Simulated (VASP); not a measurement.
Runs of VASP 6.6.1 on BeS. The structure is that of space group F-43m (No. 216), or close to it. The cells are those of the table. 

```csv
cell,gap on the mesh (eV),pressure (GPa)
"atoms relaxed from a = 3.465 Å, angles 60.0°, 2 atoms",3.64,-1.6
"atoms relaxed from a = 3.510 Å, angles 60.0°, 2 atoms",3.72,-4.9
"atoms relaxed from a = 3.442 Å, angles 60.0°, 2 atoms",3.60,0.3
"atoms relaxed from a = 3.488 Å, angles 60.0°, 2 atoms",(a),-3.3
```

Alike in all rows: task relaxation of the atoms; level r2SCAN; potentials or basis VASP PAW PBE potentials, release 64 (Be, S); no spin polarisation; k mesh 10 × 10 × 10; cutoff (eV) 520; smearing fermi-dirac 0.02 eV.

Problem. Estimate the missing entries.

Solution. (a) 3.68.

Caveats: the relaxation stopped at its first step, so nothing moved; the PAW data sets were made with another functional, which shifts forces and pressure a little.

A k mesh can miss the band edges.

Time and hardware: 4 timed runs behind this (r2SCAN relaxation; inputs of 2 atoms) needed 24 to 26 s of wall time each, on one MPI rank of Intel Xeon 6975P-C (Granite Rapids). Launch command: `mpirun -np 1 vasp_std > vasp.out`. The hosts were shared with other jobs.
